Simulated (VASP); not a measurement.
FePt:

```xyz
2
Lattice="3.0593 0.0000 0.0000 0.0000 3.0593 0.0000 0.0000 0.0000 3.0593" Properties=species:S:1:pos:R:3 pbc="T T T"
Fe    0.0000    0.0000    0.0000
Pt    1.5296    1.5296    1.5296
```

Base run:

* Program: VASP 6.6.1
* Functional: r2SCAN
* Potentials or basis: VASP PAW PBE potentials, release 64 (Fe, Pt)
* Cutoff: 520 eV
* k mesh: 14 × 14 × 14
* Occupations: gaussian, width 0.1 eV
* Spin: collinear spin, ferromagnetic start
* Starting moments: [3.0, 0.0] μB

Its results: pressure -1.7 GPa; net moment 3.64 μB per cell; site moments Fe +3.30; Pt +0.31 μB.

Q: The run is repeated on the same cell with these changes: functional from r2SCAN to PBE; further incar settings from ALGO = Normal; EDIFF = 1e-06; NBANDS = 20 to ALGO = Fast; EDIFF = 1e-06; NBANDS = 20. What comes out?

A: Pressure -0.5 GPa; net moment 3.45 μB per cell; site moments Fe +3.04; Pt +0.35 μB.

Caveats: the PAW data sets were made with another functional, which shifts forces and pressure a little (at least some runs).

Wall time of the runs with 2 atoms in the input: PBE single point, 2 min; r2SCAN single point, 6.2 min. They ran on one MPI rank of AMD EPYC 7R13 (Zen 3). Launch command: `mpirun -np 1 vasp_std > vasp.out`. The times give a sense of scale, and aren't a controlled comparison. The hosts were shared, so the times are rough.
